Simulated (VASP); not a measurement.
Co, 2 atoms in the cell. The structure is cubic, space group Fd-3m (No. 227). Conventional cell: a = 4.967 Å, b = 4.967 Å, c = 4.967 Å, α = 90.00°, β = 90.00°, γ = 90.00°. Within 2.8 Å of Co (site symmetry -43m) lie 4 Co at 2.15 Å. This isn't the form of Co at room conditions, which is hcp.

```yaml
Program: VASP 6.6.1
Task: single point
Functional: r2SCAN
Potentials_or_basis: VASP PAW PBE potentials, release 64 (Co)
Cutoff: 520 eV
k_mesh: 12 × 12 × 12
Occupations: fermi-dirac, width 0.05 eV
Spin: collinear spin, ferromagnetic start
Starting_moments: "[1.917, 1.917] μB"
Dipole_correction: no
Further_INCAR_settings: ALGO = Normal; EDIFF = 1e-07; NBANDS = 20
```

Potentials or basis: VASP PAW PBE potentials, release 64 (Co).

Launch:

```sh
$ cat potpaw_PBE.64/Co/POTCAR > POTCAR
$ cp INCAR.step1 INCAR
$ mpirun -np 1 vasp_std > vasp.out
$ cp INCAR.step2 INCAR
$ mpirun -np 1 vasp_std > vasp.out
```

Hardware: 1 thread of Intel(R) Xeon(R) Platinum 8259CL CPU @ 2.50GHz (Skylake/Cascade Lake) (shared host).

Q: Estimate the wall time of this run.

A: Wall time 6.9 min on 1 thread of Intel(R) Xeon(R) Platinum 8259CL CPU @ 2.50GHz (Skylake/Cascade Lake) (shared host), peak memory 0.22 GiB. Counts: k points 72.
